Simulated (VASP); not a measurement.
## Sn2HgBN3: single point with PBE

The system is Sn2HgBN3.

```
Sn B Hg N
1.0
     3.32188    0.00000    0.00000
     0.00000    3.32188    0.00000
     0.00000    0.00000    9.76681
Sn B Hg N
2 1 1 3
Direct
  0.50000 0.50000 0.70458
  0.50000 0.50000 0.29542
  0.00000 0.00000 0.50000
  0.50000 0.50000 0.00000
  0.00000 0.00000 0.34904
  0.00000 0.00000 0.65096
  0.50000 0.50000 0.50000
```

The cell was generated, and may not be a known phase.

```json
{"Program": "VASP 6.6.1", "Task": "single point", "Functional": "PBE", "Potentials or basis": "VASP PAW PBE potentials, release 64 (Sn_d, B, Hg, N)", "Cutoff": "520 eV", "k mesh": "3 × 3 × 2", "Occupations": "gaussian, width 0.15 eV", "Spin": "no spin polarisation", "Dipole correction": "no", "Further INCAR settings": "ALGO = Normal; EDIFF = 1e-06; NBANDS = 38"}
```

```yaml
Pressure: -0.1 GPa
Largest_force: 0.037 eV/Å
Band_gap_on_the_k_mesh: zero (filled and empty bands overlap)
```

Forces on the atoms (eV/Å):
```
Sn   0.000  0.000  0.037
Sn   0.000  0.000 -0.037
B    0.000  0.000  0.000
Hg   0.000  0.000  0.000
N    0.000  0.000 -0.002
N    0.000  0.000  0.002
N    0.000  0.000  0.000
```

Stress tensor (GPa, compression positive):
```
-0.53  0.00  0.00
 0.00 -0.53  0.00
 0.00  0.00  0.76
```

Levels at points of the mesh, in eV from the Fermi level:
```
           k point  band 25  band 26  band 27  band 28  band 29  band 30  band 31  band 32  band 33  band 34
(0.00, 0.00, 0.00)    -2.80    -2.80    -2.20    -0.90     0.00     0.00     3.89     4.73     5.41     5.41
(0.00, 0.00, 0.50)    -2.91    -2.81    -2.81     0.00     0.00     0.47     1.69     5.66     5.66     6.34
```

It took 38 s on 1 thread of Intel(R) Xeon(R) Platinum 8488C (Sapphire Rapids), on a shared host, peak memory 0.25 GiB.

Caveat: the k points lie up to 0.63 Å⁻¹ apart; spin-orbit coupling is left out, which moves the levels of the heavy elements.
